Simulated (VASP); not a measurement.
# GaN in VASP: a series of runs

Aim: see how the results for GaN move with the level of theory and the settings. Levels: r2SCAN, PBEsol. Tasks: single point.

Everything below comes from runs of VASP 6.6.1. Logs are shortened: lines on timing, memory, paths and dates and some standing lists are left out, and cuts for length are marked.

### Step 1. The cell of the first run

The typed cell holds 2 atoms: a = 2.957 Å, b = 2.957 Å, c = 2.949 Å, α = 59.46°, β = 61.18°, γ = 58.98°.

### Step 2. Single point, r2SCAN (atoms moved at random and the cell strained at random)

Contents of POSCAR:

```
GaN
1.0
   -0.0038861277      2.0540747177      2.1272065164
    2.0818754774      0.0232740615      2.1000463272
    2.1122385190      2.0572775702     -0.0070889802
Ga N
1 1
Direct
    0.0029060033     -0.0063576140     -0.0067182301
    0.4970939967      0.5063576140      0.5067182301
```

Contents of INCAR.step1:

```
SYSTEM = GaN
PREC = Accurate ; ENCUT = 520
ISMEAR = 0 ; SIGMA = 0.02
LREAL = .False. ; LASPH = .True.
NELM = 100 ; NBANDS = 16
GGA = PE ; ALGO = Normal
EDIFF = 1E-4 ; LWAVE = .True.
LCHARG = .False.
```

Contents of INCAR.step2:

```
SYSTEM = GaN
PREC = Accurate ; ENCUT = 520
EDIFF = 1E-6 ; ISMEAR = 0
SIGMA = 0.02 ; LREAL = .False.
LASPH = .True. ; NELM = 100
ALGO = Normal ; ISIF = 2
LWAVE = .False. ; LCHARG = .False.
METAGGA = R2SCAN ; LMIXTAU = .True.
NBANDS = 16 ; ISTART = 1
```

Contents of KPOINTS:

```
Automatic mesh
0
Gamma
  12 12 12
  0 0 0
```

Potentials or basis: VASP PAW PBE potentials, release 64 (Ga_d, N).

On the command line:

```sh
$ cat potpaw_PBE.64/Ga_d/POTCAR potpaw_PBE.64/N/POTCAR > POTCAR
$ cp INCAR.step1 INCAR
$ mpirun -np 1 vasp_std > vasp.out
$ cp INCAR.step2 INCAR
$ mpirun -np 1 vasp_std > vasp.out
```

OUTCAR:

```text
SYSTEM = GaN
   PREC = Accurate
   ENCUT = 520
   EDIFF = 1E-6
   ISMEAR = 0
   LREAL = .False.
   LASPH = .True.
   NELM = 100
   ISIF = 2
   METAGGA = R2SCAN
   ISTART = 1

 ion  position               nearest neighbor table
   1  0.003  0.994  0.993-   2 2.03   2 2.04   2 2.06   2 2.10   2 2.13   2 2.15
   2  0.497  0.506  0.507-   1 2.03   1 2.04   1 2.06   1 2.10   1 2.13   1 2.15

  LATTYP: Found a triclinic cell.
 ALAT       =     5.1827522127
 B/A-ratio  =     0.5799100466
 C/A-ratio  =     1.6861525696
 COS(alpha) =     0.0009125707
 COS(beta)  =     0.4727263794
 COS(gamma) =     0.8714781232

  Lattice vectors:

 A1 = (   2.1200107744,  -2.0508718652,  -4.2615020130)
 A2 = (   2.1161246467,   0.0032028525,  -2.1342954966)
 A3 = (  -2.1348293052,  -8.1994305143,  -2.1401887452)

Analysis of symmetry for initial positions (statically):
=====================================================================
 Subroutine PRICEL returns:
 Original cell was already a primitive cell.

 Routine SETGRP: Setting up the symmetry group for a
 triclinic supercell.

 Subroutine GETGRP returns: Found  1 space group operations
 (whereof  1 operations were pure point group operations)
 out of a pool of  2 trial point group operations.

The static configuration has the point symmetry C_1 .

Analysis of symmetry for dynamics (positions and initial velocities):
=====================================================================
 Subroutine PRICEL returns:
 Original cell was already a primitive cell.

 Routine SETGRP: Setting up the symmetry group for a
 triclinic supercell.

 Subroutine GETGRP returns: Found  1 space group operations
 (whereof  1 operations were pure point group operations)
 out of a pool of  2 trial point group operations.

The dynamic configuration has the point symmetry C_1 .

 Subroutine INISYM returns: Found  1 space group operations
 (whereof  1 operations are pure point group operations),
 and found     1 'primitive' translations

----------------------------------------------------------------------------------------

                                     Primitive cell

  volume of cell :      18.1648

  direct lattice vectors                    reciprocal lattice vectors
    -0.003886128  2.054074718  2.127206516    -0.237852385  0.245009847  0.233078989
     2.081875477  0.023274061  2.100046327     0.241720984 -0.247354098  0.239291838
     2.112238519  2.057277570 -0.007088980     0.234747488  0.244249201 -0.235423240

  length of vectors
     2.957067062  2.957184770  2.948557752     0.413436086  0.420563512  0.412538674
[... 83 lines left out ...]
   EDIFFG = 0.1E-04   stopping-criterion for IOM
   NSW    =      0    number of steps for IOM
   IBRION =     -1    ionic relax: 0-MD 1-quasi-New 2-CG
   NFREE  =      0    steps in history (QN), initial steepest desc. (CG)
   ISIF   =      2    stress and relaxation
   ISYM   =      2    0-nonsym 1-usesym 2-fastsym
   POTIM  = 0.5000    time-step for ionic-motion
   TEBEG  =    0.0;   TEEND  =   0.0 temperature during run
   PSTRESS=    0.0 pullay stress
   NELECT =      18.0000    total number of electrons
   NUPDOWN=      -1.0000    fix difference up-down
   EMIN   =  10.00;   EMAX   =-10.00  energy-range for DOS
   EFERMI =   0.00;   METHOD = LEGACY
   ISMEAR =     0;   SIGMA  =   0.02  broadening in eV -4-tet -1-fermi 0-gaus
   EFERMI_NEDOS =   21; number of points for ismear=-14 and -15
   IALGO  =     38    algorithm
   IMIX   =      4    mixing-type and parameters
     AMIX     =   0.40;   BMIX     =  1.00
     AMIX_MAG =   1.60;   BMIX_MAG =  1.00
  volume/ion in A,a.u.               =       9.08        61.29
  Fermi-wavevector in a.u.,A,eV,Ry     =   1.632132  3.084283 36.243963  2.663856
  Thomas-Fermi vector in A             =   2.724154
   LORBIT       =      0    0 simple, 1 ext, 2 COOP (PROOUT), +10 PAW based schemes
   METAGGA = R2SCAN    functional components
   LHFCALC =     F    Hartree Fock is set to
   AEXX    =    0.0000 exact exchange contribution
   IVDW    =     0    specifies the selected vdW correction
   LEPSILON=     F    determine dielectric tensor
   LRPA    =     F    only Hartree local field effects (RPA)
 non-spin polarized calculation
 Gauss-broadening in eV      SIGMA  =   0.02
  energy-cutoff  :      520.00
  volume of cell :       18.16
 maximum number of plane-waves:       514
 NGX is ok and might be reduce to    24
   NGX = 11   NGY = 11   NGZ = 11

 number of electron      18.0000001 magnetization

 Free energy of the ion-electron system (eV)
  ---------------------------------------------------
  ext. energy  EPLUGINS =         0.00000000
  ---------------------------------------------------
  free energy    TOTEN  =       -20.93343024 eV

  energy without entropy =      -20.93343024  energy(sigma->0) =      -20.93343024

 E-fermi :   8.4434     XC(G=0): -14.4205

 val. band max:        8.2208493308   @ k =   0.1667   0.1667   0.3333
 cond. band min:       9.3047642087   @ k =   0.5000  -0.0000   0.5000
 fundamental gap:      1.0839148778
 Fermi energy:         8.4433781904

 k-point     1 :       0.0000    0.0000    0.0000
  band No.  band energies     occupation
      1     -10.3253      2.00000
      2      -6.2337      2.00000
      3      -6.2244      2.00000
      4      -6.2105      2.00000
      5      -6.1669      2.00000
      6      -6.1190      2.00000
[... 433 lines left out ...]
      3      -6.2425      2.00000
      4      -6.2039      2.00000
      5      -6.0181      2.00000
      6      -5.9451      2.00000
[... 8 lines left out ...]
     15      30.4786      0.00000
     16      31.3691      0.00000

 [... further k-points ...]

------------------------ aborting loop because EDIFF is reached ----------------------------------------

  FORCE on cell =-STRESS in cart. coord.  units (eV):
  Direction    XX          YY          ZZ          XY          YZ          ZX
  --------------------------------------------------------------------------------------
  -------------------------------------------------------------------------------------
  Total        1.1363930      1.7296578      0.7377549     -0.3695617     -0.2629579      0.4166804
  in kB      100.2324353    152.5597409     65.0716526    -32.5961774    -23.1934838     36.7521522
  external PRESSURE =     105.9546096 kB  Pullay stress =       0.0000000 kB

 VOLUME and BASIS-vectors are now :
 -----------------------------------------------------------------------------
  energy-cutoff  :      520.00
  volume of cell :       18.16
      direct lattice vectors                 reciprocal lattice vectors
    -0.003886128  2.054074718  2.127206516    -0.237852385  0.245009847  0.233078989
     2.081875477  0.023274061  2.100046327     0.241720984 -0.247354098  0.239291838
     2.112238519  2.057277570 -0.007088980     0.234747488  0.244249201 -0.235423240

 POSITION                                       TOTAL-FORCE (eV/Angst)
 -----------------------------------------------------------------------------------
      4.16668      2.07255      2.08584         0.181420      0.113987      0.034708
      2.12255      2.07531      2.11720        -0.181420     -0.113987     -0.034708
 -----------------------------------------------------------------------------------
    total drift:                               -0.009052     -0.003283      0.007799

  FREE ENERGIE OF THE ION-ELECTRON SYSTEM (eV)
  ---------------------------------------------------
  free  energy   TOTEN  =       -20.9334302405 eV

  energy  without entropy=      -20.9334302405  energy(sigma->0) =      -20.93343024
```

OUTCAR.step1:

```text
SYSTEM = GaN
   PREC = Accurate
   ENCUT = 520
   ISMEAR = 0
   LREAL = .False.
   LASPH = .True.
[... 683 lines left out ...]
      4.16668      2.07255      2.08584         0.179227      0.109765      0.030546
      2.12255      2.07531      2.11720        -0.179227     -0.109765     -0.030546
 -----------------------------------------------------------------------------------
    total drift:                                0.000823      0.000476      0.000126

  FREE ENERGIE OF THE ION-ELECTRON SYSTEM (eV)
  ---------------------------------------------------
  free  energy   TOTEN  =       -11.1149301062 eV

  energy  without entropy=      -11.1149301062  energy(sigma->0) =      -11.11493011
```

It took 9.8 min on 1 thread of AMD EPYC 9R45 (Zen 5), shared host; peak memory 0.33 GiB.

Results:

| Item | Value |
| --- | --- |
| Free energy | -20.9334 eV |
| Pressure | 10.6 GPa |
| Largest force | 0.217 eV/Å |
| Band gap on the k mesh | 1.08 eV, indirect (least direct gap 3.59 eV) |

Forces in eV/Å, atoms in the order of the input:
```
Ga   0.181  0.114  0.035
N   -0.181 -0.114 -0.035
```

Levels at points of the mesh, in eV from the valence-band top:
```
           k point  band 6  band 7  band 8  band 9  band 10  band 11  band 12  band 13
(0.00, 0.00, 0.00)  -14.34   -0.87   -0.66   -0.41     3.18    15.27    15.45    16.02
(0.50, 0.00, 0.00)  -14.19   -8.69   -0.29   -0.17     5.56     9.81    10.34    10.87
(0.00, 0.50, 0.00)  -14.18   -8.47   -0.46   -0.26     5.19     9.36    10.06    10.89
(0.50, 0.50, 0.00)  -11.67   -7.65   -3.46   -3.01     1.46     8.65    13.18    15.90
(0.00, 0.00, 0.50)  -14.19   -8.71   -0.30   -0.13     5.58     9.82    10.47    10.82
(0.50, 0.00, 0.50)  -11.32   -7.55   -3.65   -3.29     1.08     8.21    13.63    15.78
(0.00, 0.50, 0.50)  -11.58   -7.63   -3.57   -3.03     1.37     8.57    13.29    15.63
(0.50, 0.50, 0.50)  -14.19   -8.66   -0.38   -0.11     5.44     9.61    10.57    10.82
```

Caveat: the cell differs from its parent crystal (atoms moved at random and the cell strained at random); the PAW data sets were made with another functional, which shifts forces and pressure a little. A k mesh can miss the band edges.

### Step 3. Single point, PBEsol (functional PBEsol, strained)

Contents of INCAR:

```
SYSTEM = GaN
  PREC = Accurate
  ENCUT = 520
  EDIFF = 1E-7
  ISMEAR = 0
  SIGMA = 0.02
  LREAL = .FALSE.
  LASPH = .TRUE.
  NELM = 100
  ALGO = Normal
  ISIF = 2
  LWAVE = .FALSE.
  LCHARG = .TRUE.
  GGA = PS
  LELF = .TRUE.
  LVHAR = .TRUE.
  NBANDS = 16
```

Contents of KPOINTS:

```
regular mesh
0
G
  12 12 12
  0 0 0
```

Contents of POSCAR:

```
GaN
1.0
    0.0000000000      2.1896834925      2.1896834925
    2.1896834925      0.0000000000      2.1896834925
    2.1896834925      2.1896834925      0.0000000000
Ga N
1 1
Direct
    0.0000000000      0.0000000000      0.0000000000
    0.5000000000      0.5000000000      0.5000000000
```

Potentials or basis: VASP PAW PBE potentials, release 64 (Ga_d, N).

On the command line:

```sh
$ cat potpaw_PBE.64/Ga_d/POTCAR potpaw_PBE.64/N/POTCAR > POTCAR
$ mpirun -np 1 vasp_std > vasp.out
```

Run time: 21 s. Hardware: 1 thread of Intel Xeon 8259CL, shared host; peak memory 0.15 GiB.

Results (log left out):

```yaml
Free_energy: -12.1143 eV
Pressure: -19.5 GPa
Band_gap_on_the_k_mesh: zero (band 9 reaches 6.51 eV, above the bottom of band 10 at 6.39 eV)
```

Levels at points of the mesh, in eV from the Fermi level:
| k point | band 6 | band 7 | band 8 | band 9 | band 10 | band 11 | band 12 | band 13 |
| --- | --- | --- | --- | --- | --- | --- | --- | --- |
| (0.00, 0.00, 0.00) | -13.92 | -0.44 | -0.44 | -0.44 | 1.06 | 13.99 | 13.99 | 13.99 |
| (0.50, 0.00, 0.00) | -13.58 | -7.78 | -0.19 | -0.19 | 4.14 | 8.02 | 8.37 | 8.37 |
| (0.50, 0.50, 0.00) | -11.14 | -6.43 | -2.72 | -2.72 | -0.13 | 7.55 | 10.80 | 13.07 |

Caveat: the cell differs from its parent crystal (functional PBEsol, strained); the PAW data sets were made with another functional, which shifts forces and pressure a little.
